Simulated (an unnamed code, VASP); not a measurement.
# AlGa2Sb3: VASP beside the unnamed code

```
CELL_PARAMETERS angstrom
3.52303 0.00000 0.00000
0.00000 3.52303 0.00000
0.00000 0.00000 11.38281
ATOMIC_POSITIONS crystal
Al 0.50000 0.50000 0.00000
Ga 0.50000 0.50000 0.33248
Ga 0.50000 0.50000 0.66752
Sb 0.00000 0.00000 0.84992
Sb 0.00000 0.00000 0.15008
Sb 0.00000 0.00000 0.50000
```

Change from the starting cell: species swapped into the Li3Tl2Cd type (P4/mmm, No. 123).

Alike in both runs: functional PBE; k mesh 10 × 10 × 4; occupations gaussian, width 0.1 eV; no spin polarisation.

The unnamed code relaxed the structure, and its values are those at the end. VASP's run is a single point on that final structure, the one shown.

|  | VASP | unnamed code |
| --- | --- | --- |
| version | VASP 6.6.1 | unnamed code |
| potentials or method | VASP PAW PBE potentials, release 64 (Al, Ga_d, Sb) | scalar-relativistic, plane waves, PAW |
| plane-wave cutoff (eV) | 520 | 420 |
| valence electrons in the cell | 44 | 74 |

|  | VASP | unnamed code | unnamed code less VASP |
| --- | --- | --- | --- |
| gap on the k mesh at the Fermi level (eV) | none | none | - |
| pressure (GPa) | 0.0 | 0.0 | +0.02 |

A gap of «none» marks a metal or a gap that the smearing closes. With one functional, cell and mesh, what is left measures potentials, basis and numerics. VASP's potentials hold 44 valence electrons a cell and the unnamed code's 74, so a difference there can come from the potentials and not from the codes.

Neither program's run includes spin-orbit coupling.

Time and hardware:

- unnamed code: 6.4 min of wall time on 1 thread of an Intel Xeon at 2.7 GHz, started by `dft run input.yaml --threads 1 --pin off --max-ram 2560MiB --backend cpu --events-out ev --progress --plain --runs-dir out`.

Each run was timed once on a host shared with other jobs, which can slow it. The unnamed code's time covers its whole relaxation, of 10 steps. The unnamed code was a development build.
